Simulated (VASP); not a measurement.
# CsSmF4 (P4/mmm) in VASP: further runs

The runs below take CsSmF4 through single point, relaxation of cell and atoms, with PBE.

Program: VASP 6.6.1. These are calculated values, not measurements. Logs are shortened: lines on timing, memory, paths and dates and some standing lists are left out, and cuts for length are marked.

## Step 1: The cell of the first run

It takes space group P4/mmm (No. 123, tetragonal). The conventional cell has a = 6.110 Å, b = 6.110 Å, c = 3.271 Å, α = 90.00°, β = 90.00°, γ = 90.00°. Cs (site symmetry 4/mmm) has 2 Cs at 3.27 Å and 16 F at 3.71 Å and 4 Sm at 4.32 Å within 4.4 Å. Sm (site symmetry 4/mmm) has 8 F at 2.38 Å within 3.1 Å. Within 3.1 Å of F (site symmetry m2m) lie 2 Sm at 2.38 Å and 3 F at 2.45 to 2.64 Å.

The cell was generated, and may not be a known phase.

## Step 2: Single point, PBE

Contents of INCAR:

```
PREC = Accurate
ENCUT = 600
EDIFF = 1E-6
ISMEAR = 0
SIGMA = 0.1
LREAL = F
LASPH = T
NELM = 200
ALGO = Normal
ISIF = 2
LWAVE = F
LCHARG = T
GGA = PE
LELF = T
LVHAR = T
NBANDS = 33
GGA_COMPAT = F
LMAXMIX = 6
```

Contents of KPOINTS:

```
Automatic mesh
0
Gamma
  4 4 4
```

Contents of POSCAR:

```
CsSmF4
1.0
    6.1102516655      0.0000000000      0.0000000000
    0.0000000000      6.1102516655      0.0000000000
    0.0000000000      0.0000000000      3.2712120469
Cs Sm F
1 1 4
Direct
    0.0000000000      0.0000000000      0.0000000000
    0.5000000000      0.5000000000      0.0000000000
    0.7836138038      0.5000000000      0.5000000000
    0.2163861962      0.5000000000      0.5000000000
    0.5000000000      0.7836138038      0.5000000000
    0.5000000000      0.2163861962      0.5000000000
```

Potentials or basis: VASP PAW PBE potentials, release 64 (Cs_sv, Sm_3, F), 4f in core.

Launch:

```
> cat potpaw_PBE.64/Cs_sv/POTCAR potpaw_PBE.64/Sm_3/POTCAR potpaw_PBE.64/F/POTCAR > POTCAR
> mpirun -np 1 vasp_std > vasp.out
```

OUTCAR:

```text
PREC = Accurate
   ENCUT = 600
   EDIFF = 1E-6
   ISMEAR = 0
   LREAL = F
   LASPH = T
   NELM = 200
   ISIF = 2
   GGA = PE

 ion  position               nearest neighbor table
   1  0.000  0.000  0.000-
   2  0.500  0.500  0.000-   3 2.38   4 2.38   5 2.38   6 2.38   3 2.38   4 2.38   5 2.38   6 2.38

   3  0.784  0.500  0.500-   2 2.38   2 2.38
   4  0.216  0.500  0.500-   2 2.38   2 2.38
   5  0.500  0.784  0.500-   2 2.38   2 2.38
   6  0.500  0.216  0.500-   2 2.38   2 2.38

  LATTYP: Found a simple tetragonal cell.
 ALAT       =     6.1102516655
 C/A-ratio  =     0.5353645359

  Lattice vectors:

 A1 = (   6.1102516655,   0.0000000000,   0.0000000000)
 A2 = (   0.0000000000,   6.1102516655,   0.0000000000)
 A3 = (   0.0000000000,   0.0000000000,   3.2712120469)

Analysis of symmetry for initial positions (statically):
=====================================================================
 Subroutine PRICEL returns:
 Original cell was already a primitive cell.

 Routine SETGRP: Setting up the symmetry group for a
 simple tetragonal supercell.

 Subroutine GETGRP returns: Found 16 space group operations
 (whereof 16 operations were pure point group operations)
 out of a pool of 16 trial point group operations.

The static configuration has the point symmetry D_4h.

Analysis of symmetry for dynamics (positions and initial velocities):
=====================================================================
 Subroutine PRICEL returns:
 Original cell was already a primitive cell.

 Routine SETGRP: Setting up the symmetry group for a
 simple tetragonal supercell.

 Subroutine GETGRP returns: Found 16 space group operations
 (whereof 16 operations were pure point group operations)
 out of a pool of 16 trial point group operations.

The dynamic configuration has the point symmetry D_4h.

 Subroutine INISYM returns: Found 16 space group operations
 (whereof 16 operations are pure point group operations),
 and found     1 'primitive' translations

----------------------------------------------------------------------------------------

                                     Primitive cell
[... 89 lines left out ...]
   LASPH  =      T    aspherical Exc in radial PAW
   ENCUT  =  600.0 eV  44.10 Ry    6.64 a.u.  12.20 12.20  6.53*2*pi/ulx,y,z
   NELM   =    200;   NELMIN=  2; NELMDL= -5     # of ELM steps
   EDIFF  = 0.1E-05   stopping-criterion for ELM
   LREAL  =      F    real-space projection
   EDIFFG = 0.1E-04   stopping-criterion for IOM
   NSW    =      0    number of steps for IOM
   IBRION =     -1    ionic relax: 0-MD 1-quasi-New 2-CG
   NFREE  =      0    steps in history (QN), initial steepest desc. (CG)
   ISIF   =      2    stress and relaxation
   ISYM   =      2    0-nonsym 1-usesym 2-fastsym
   POTIM  = 0.5000    time-step for ionic-motion
   TEBEG  =    0.0;   TEEND  =   0.0 temperature during run
   PSTRESS=    0.0 pullay stress
   NELECT =      48.0000    total number of electrons
   NUPDOWN=      -1.0000    fix difference up-down
   EMIN   =  10.00;   EMAX   =-10.00  energy-range for DOS
   EFERMI =   0.00;   METHOD = LEGACY
   ISMEAR =     0;   SIGMA  =   0.10  broadening in eV -4-tet -1-fermi 0-gaus
   EFERMI_NEDOS =   21; number of points for ismear=-14 and -15
   IALGO  =     38    algorithm
   IMIX   =      4    mixing-type and parameters
     AMIX     =   0.40;   BMIX     =  1.00
     AMIX_MAG =   1.60;   BMIX_MAG =  1.00
  volume/ion in A,a.u.               =      20.36       137.36
  Fermi-wavevector in a.u.,A,eV,Ry     =   1.199167  2.266097 19.565193  1.438001
  Thomas-Fermi vector in A             =   2.335037
   LORBIT       =      0    0 simple, 1 ext, 2 COOP (PROOUT), +10 PAW based schemes
   GGA     = PE    functional components
   LHFCALC =     F    Hartree Fock is set to
   AEXX    =    0.0000 exact exchange contribution
   IVDW    =     0    specifies the selected vdW correction
   LEPSILON=     F    determine dielectric tensor
   LRPA    =     F    only Hartree local field effects (RPA)
 non-spin polarized calculation
 Gauss-broadening in eV      SIGMA  =   0.10
  energy-cutoff  :      600.00
  volume of cell :      122.13
 maximum number of plane-waves:      4140
 NGX is ok and might be reduce to    50
   NGX = 25   NGY = 25   NGZ = 13

 number of electron      48.0000011 magnetization

 Free energy of the ion-electron system (eV)
  ---------------------------------------------------
  ext. energy  EPLUGINS =         0.00000000
  ---------------------------------------------------
  free energy    TOTEN  =       -32.40671826 eV

  energy without entropy =      -32.40671826  energy(sigma->0) =      -32.40671826

 E-fermi :  -0.6977     XC(G=0):  -8.6181

 val. band max:       -1.1299314466   @ k =   0.0000   0.0000   0.5000
 cond. band min:       3.5844726245   @ k =   0.0000   0.0000   0.0000
 fundamental gap:      4.7144040711
 Fermi energy:        -0.6976588090

 k-point     1 :       0.0000    0.0000    0.0000
  band No.  band energies     occupation
      1     -39.3178      2.00000
      2     -21.6426      2.00000
      3     -21.6151      2.00000
      4     -21.6151      2.00000
      5     -21.3582      2.00000
      6     -20.8182      2.00000
[... 637 lines left out ...]
     32       8.1769      0.00000
     33       9.1113      0.00000

------------------------ aborting loop because EDIFF is reached ----------------------------------------

  FORCE on cell =-STRESS in cart. coord.  units (eV):
  Direction    XX          YY          ZZ          XY          YZ          ZX
  --------------------------------------------------------------------------------------
  -------------------------------------------------------------------------------------
  Total        0.3569041      0.3569041      0.4431601      0.0000000      0.0000000      0.0000000
  in kB        4.6820409      4.6820409      5.8135898      0.0000000      0.0000000      0.0000000
  external PRESSURE =       5.0592239 kB  Pullay stress =       0.0000000 kB

 VOLUME and BASIS-vectors are now :
 -----------------------------------------------------------------------------
  energy-cutoff  :      600.00
  volume of cell :      122.13
      direct lattice vectors                 reciprocal lattice vectors
     6.110251665  0.000000000  0.000000000     0.163659380  0.000000000  0.000000000
     0.000000000  6.110251665  0.000000000     0.000000000  0.163659380  0.000000000
     0.000000000  0.000000000  3.271212047     0.000000000  0.000000000  0.305697089

 POSITION                                       TOTAL-FORCE (eV/Angst)
 -----------------------------------------------------------------------------------
      0.00000      0.00000      0.00000         0.000000      0.000000      0.000000
      3.05513      3.05513      0.00000         0.000000      0.000000      0.000000
      4.78808      3.05513      1.63561         0.071116      0.000000      0.000000
      1.32217      3.05513      1.63561        -0.071116      0.000000      0.000000
      3.05513      4.78808      1.63561        -0.000000      0.071116      0.000000
      3.05513      1.32217      1.63561         0.000000     -0.071116      0.000000
 -----------------------------------------------------------------------------------
    total drift:                                0.000000     -0.000000      0.000000

  FREE ENERGIE OF THE ION-ELECTRON SYSTEM (eV)
  ---------------------------------------------------
  free  energy   TOTEN  =       -32.4067182623 eV

  energy  without entropy=      -32.4067182623  energy(sigma->0) =      -32.40671826
```

Wall time 45 s (1 thread of Intel Xeon 6975P-C (Granite Rapids), shared host); peak memory 0.29 GiB.

What came out:

| Property | Result |
| --- | --- |
| Free energy | -32.4067 eV |
| Pressure | 0.5 GPa |
| Largest force | 0.071 eV/Å |
| Band gap on the k mesh | 4.71 eV (least direct gap 4.77 eV) |

Forces on the atoms (eV/Å):
```
Cs   0.000  0.000  0.000
Sm   0.000  0.000  0.000
F    0.071  0.000  0.000
F   -0.071  0.000  0.000
F    0.000  0.071  0.000
F    0.000 -0.071  0.000
```

Stress tensor (GPa, compression positive):
```
0.47 0.00 0.00
0.00 0.47 0.00
0.00 0.00 0.58
```

Levels at points of the mesh, in eV from the valence-band top:
```csv
k point,band 22,band 23,band 24,band 25,band 26,band 27
"(0.00, 0.00, 0.00)",-0.35,-0.35,-0.06,4.71,5.43,6.14
"(0.50, 0.00, 0.00)",-0.64,-0.33,-0.17,5.27,5.50,6.54
"(0.50, 0.50, 0.00)",-0.79,-0.35,-0.19,4.91,5.47,6.76
"(0.00, 0.00, 0.50)",-0.61,-0.61,0.00,5.55,5.96,5.96
"(0.50, 0.00, 0.50)",-0.42,-0.32,-0.11,5.63,5.99,6.01
"(0.50, 0.50, 0.50)",-0.73,-0.23,-0.01,5.52,5.73,5.73
```

Caveat: the k points lie up to 0.48 Å⁻¹ apart; spin-orbit coupling is left out, which moves the levels of the heavy elements; the 4f electrons are frozen in the core, so they carry no moment and show no levels.

## Step 3: Single point, PBE

This run uses another cell than the first one, of 22.64 Å³/atom.

Contents of INCAR:

```
  PREC = Accurate
  ENCUT = 600
  EDIFF = 1E-6
  ISMEAR = 0
  SIGMA = 0.1
  LREAL = F
  LASPH = T
  NELM = 200
  ALGO = Normal
  ISIF = 2
  LWAVE = F
  LCHARG = T
  GGA = PE
  LELF = T
  LVHAR = T
  NBANDS = 33
  GGA_COMPAT = F
  LMAXMIX = 6
```

KPOINTS is that of step 2.

Contents of POSCAR:

```
CsSmF4
1.0
    4.8583072800      0.0000000000      0.0000000000
    0.0000000000      4.8583072800      0.0000000000
    0.0000000000      0.0000000000      5.7555869300
Cs Sm F
1 1 4
Direct
    0.0000000000      0.0000000000      0.0000000000
    0.5000000000      0.5000000000      0.0000000000
    0.8785813300      0.5000000000      0.5000000000
    0.1214186700      0.5000000000      0.5000000000
    0.5000000000      0.8785813300      0.5000000000
    0.5000000000      0.1214186700      0.5000000000
```

Potentials or basis: VASP PAW PBE potentials, release 64 (Cs_sv, Sm_3, F), 4f in core.

Launch:

```
> cat potpaw_PBE.64/Cs_sv/POTCAR potpaw_PBE.64/Sm_3/POTCAR potpaw_PBE.64/F/POTCAR > POTCAR
> mpirun -np 1 vasp_std > vasp.out
```

OUTCAR:

```text
PREC = Accurate
   ENCUT = 600
   EDIFF = 1E-6
   ISMEAR = 0
   LREAL = F
   LASPH = T
   NELM = 200
   ISIF = 2
   GGA = PE

 ion  position               nearest neighbor table
   1  0.000  0.000  0.000-   2 3.44   2 3.44   2 3.44   2 3.44
   2  0.500  0.500  0.000-   1 3.44   1 3.44   1 3.44   1 3.44
   3  0.879  0.500  0.500-   4 1.18
   4  0.121  0.500  0.500-   3 1.18
   5  0.500  0.879  0.500-   6 1.18
   6  0.500  0.121  0.500-   5 1.18

  LATTYP: Found a simple tetragonal cell.
 ALAT       =     4.8583072800
 C/A-ratio  =     1.1846897691

  Lattice vectors:

 A1 = (   4.8583072800,   0.0000000000,   0.0000000000)
 A2 = (   0.0000000000,   4.8583072800,   0.0000000000)
 A3 = (   0.0000000000,   0.0000000000,   5.7555869300)

Analysis of symmetry for initial positions (statically):
=====================================================================
 Subroutine PRICEL returns:
 Original cell was already a primitive cell.

 Routine SETGRP: Setting up the symmetry group for a
 simple tetragonal supercell.

[... 170 lines left out ...]
 val. band max:        3.5009108327   @ k =   0.2500   0.2500   0.5000
 cond. band min:       3.5662492535   @ k =   0.5000   0.2500   0.2500
 fundamental gap:      0.0653384208
 Fermi energy:         3.5575714064

 k-point     1 :       0.0000    0.0000    0.0000
  band No.  band energies     occupation
      1     -39.0437      2.00000
      2     -32.8489      2.00000
      3     -32.7691      2.00000
      4     -20.1127      2.00000
      5     -20.1127      2.00000
      6     -19.9861      2.00000
[... 637 lines left out ...]
     32       6.9212      0.00000
     33       7.3273      0.00000

------------------------ aborting loop because EDIFF is reached ----------------------------------------

  FORCE on cell =-STRESS in cart. coord.  units (eV):
  Direction    XX          YY          ZZ          XY          YZ          ZX
  --------------------------------------------------------------------------------------
  -------------------------------------------------------------------------------------
  Total       30.8434907     30.8434907      2.2103565      0.0000000      0.0000000      0.0000000
  in kB      363.7596548    363.7596548     26.0683375      0.0000000      0.0000000      0.0000000
  external PRESSURE =     251.1958824 kB  Pullay stress =       0.0000000 kB

 VOLUME and BASIS-vectors are now :
 -----------------------------------------------------------------------------
  energy-cutoff  :      600.00
  volume of cell :      135.85
      direct lattice vectors                 reciprocal lattice vectors
     4.858307280  0.000000000  0.000000000     0.205833008  0.000000000  0.000000000
     0.000000000  4.858307280  0.000000000     0.000000000  0.205833008  0.000000000
     0.000000000  0.000000000  5.755586930     0.000000000  0.000000000  0.173744227

 POSITION                                       TOTAL-FORCE (eV/Angst)
 -----------------------------------------------------------------------------------
      0.00000      0.00000      0.00000        -0.000000     -0.000000      0.000000
      2.42915      2.42915      0.00000        -0.000000     -0.000000      0.000000
      4.26842      2.42915      2.87779       -22.717180     -0.000000      0.000000
      0.58989      2.42915      2.87779        22.717180     -0.000000     -0.000000
      2.42915      4.26842      2.87779        -0.000000    -22.717180     -0.000000
      2.42915      0.58989      2.87779         0.000000     22.717180      0.000000
 -----------------------------------------------------------------------------------
    total drift:                               -0.000000     -0.000000     -0.000000

  FREE ENERGIE OF THE ION-ELECTRON SYSTEM (eV)
  ---------------------------------------------------
  free  energy   TOTEN  =        -4.6201315871 eV

  energy  without entropy=       -4.5952407985  energy(sigma->0) =       -4.60768619
```

OSZICAR:

```text
N       E                     dE             d eps       ncg     rms          rms(c)
DAV:   1     0.451300759484E+03    0.45130E+03   -0.26638E+04  1188   0.151E+03
DAV:   2     0.259930925782E+02   -0.42531E+03   -0.40546E+03  1462   0.349E+02
DAV:   3    -0.703814619476E+01   -0.33031E+02   -0.32431E+02  1465   0.991E+01
DAV:   4    -0.762737725408E+01   -0.58923E+00   -0.58603E+00  1463   0.135E+01
DAV:   5    -0.764021411406E+01   -0.12837E-01   -0.12826E-01  1470   0.180E+00    0.120E+01
DAV:   6    -0.515321726592E+01    0.24870E+01   -0.15588E+00  1613   0.919E+00    0.652E+00
DAV:   7    -0.462357546424E+01    0.52964E+00   -0.14135E+00  1540   0.682E+00    0.181E+00
DAV:   8    -0.462041754502E+01    0.31579E-02   -0.17121E-01  1354   0.223E+00    0.697E-01
DAV:   9    -0.461880102088E+01    0.16165E-02   -0.13104E-02  1474   0.613E-01    0.315E-01
DAV:  10    -0.461975148450E+01   -0.95046E-03   -0.21714E-03  1357   0.315E-01    0.660E-02
DAV:  11    -0.462006656186E+01   -0.31508E-03   -0.49723E-04  1422   0.123E-01    0.293E-02
DAV:  12    -0.462012543221E+01   -0.58870E-04   -0.66829E-05  1377   0.468E-02    0.734E-03
DAV:  13    -0.462013094323E+01   -0.55110E-05   -0.67118E-06  1387   0.162E-02    0.311E-03
DAV:  14    -0.462013158708E+01   -0.64386E-06   -0.70189E-07  1061   0.523E-03
   1 F= -.46201316E+01 E0= -.46076862E+01  d E =-.248908E-01
```

Run time: 45 s. Hardware: 1 thread of Intel Xeon 6975P-C (Granite Rapids), shared host; peak memory 0.3 GiB.

What came out:

```yaml
Free_energy: -4.6201 eV
Pressure: 25.1 GPa
Largest_force: 22.717 eV/Å
Band_gap_on_the_k_mesh: zero (bands 24 and 25 overlap by 0.75 eV)
```

Forces in eV/Å, atoms in the order of the input:
```
Cs    0.000   0.000   0.000
Sm    0.000   0.000   0.000
F   -22.717   0.000   0.000
F    22.717   0.000   0.000
F     0.000 -22.717   0.000
F     0.000  22.717   0.000
```

Stress tensor (GPa, compression positive):
```
36.38  0.00  0.00
 0.00 36.38  0.00
 0.00  0.00  2.61
```

Caveat: the standard files for N, O and F lose accuracy on very short bonds; the stress differs along the axes, from 3 to 36 GPa; spin-orbit coupling is left out, which moves the levels of the heavy elements; the 4f electrons are frozen in the core, so they carry no moment and show no levels; the run has no spin polarisation; forces of over 1 eV/Å act on the atoms, so gaps and moduli don't describe the material at rest. With open d or f shells a metallic result of PBE can be an artefact of self-interaction; +U or a hybrid may open a gap.

## Step 4: Single point, PBE

Contents of INCAR:

```
PREC = Accurate ; ENCUT = 600
EDIFF = 1E-6 ; ISMEAR = 0
SIGMA = 0.1 ; LREAL = F
LASPH = T ; NELM = 200
ALGO = Normal ; ISIF = 2
LWAVE = F ; LCHARG = F
GGA = PE ; NBANDS = 33
GGA_COMPAT = F ; LMAXMIX = 6
```

Contents of KPOINTS:

```
Automatic mesh
0
Gamma
  4 4 6
```

Contents of POSCAR:

```
CsSmF4
1.0
    6.1102516655      0.0000000000      0.0000000000
    0.0000000000      6.1102516655      0.0000000000
    0.0000000000      0.0000000000      3.2712120469
Cs Sm F
1 1 4
Direct
    0.0000000000      0.0000000000      0.0000000000
    0.5000000000      0.5000000000      0.0000000000
    0.7836138038      0.5000000000      0.5000000000
    0.2163861962      0.5000000000      0.5000000000
    0.5000000000      0.7836138038      0.5000000000
    0.5000000000      0.2163861962      0.5000000000
```

Launch:

```
> cat potpaw_PBE.64/Cs_sv/POTCAR potpaw_PBE.64/Sm_3/POTCAR potpaw_PBE.64/F/POTCAR > POTCAR
> mpirun -np 1 vasp_std > vasp.out
```

Wall time 54 s (1 thread of Intel Xeon 6975P-C (Granite Rapids), shared host); peak memory 0.31 GiB.

It converged, with:

- Free energy: -32.4141 eV
- Pressure: 0.5 GPa
- Largest force: 0.071 eV/Å
- Band gap on the k mesh: 4.71 eV (least direct gap 4.77 eV)

Forces in eV/Å, atoms in the order of the input:
```
Cs   0.000  0.000  0.000
Sm   0.000  0.000  0.000
F    0.071  0.000  0.000
F   -0.071  0.000  0.000
F    0.000  0.071  0.000
F    0.000 -0.071  0.000
```

Levels at points of the mesh, in eV from the valence-band top:
| k point | band 22 | band 23 | band 24 | band 25 | band 26 | band 27 |
| --- | --- | --- | --- | --- | --- | --- |
| (0.00, 0.00, 0.00) | -0.35 | -0.35 | -0.06 | 4.71 | 5.43 | 6.14 |
| (0.50, 0.00, 0.00) | -0.64 | -0.33 | -0.17 | 5.27 | 5.50 | 6.54 |
| (0.50, 0.50, 0.00) | -0.79 | -0.35 | -0.19 | 4.91 | 5.47 | 6.76 |
| (0.00, 0.00, 0.50) | -0.61 | -0.61 | 0.00 | 5.55 | 5.96 | 5.96 |
| (0.50, 0.00, 0.50) | -0.42 | -0.32 | -0.11 | 5.63 | 5.99 | 6.00 |
| (0.50, 0.50, 0.50) | -0.73 | -0.23 | -0.01 | 5.52 | 5.73 | 5.73 |

Caveat: spin-orbit coupling is left out, which moves the levels of the heavy elements; the 4f electrons are frozen in the core, so they carry no moment and show no levels. A k mesh can miss the band edges.

[end of part 1 of 2]

The gap in the log of VASP goes by the Fermi energy; the results here count the filled bands.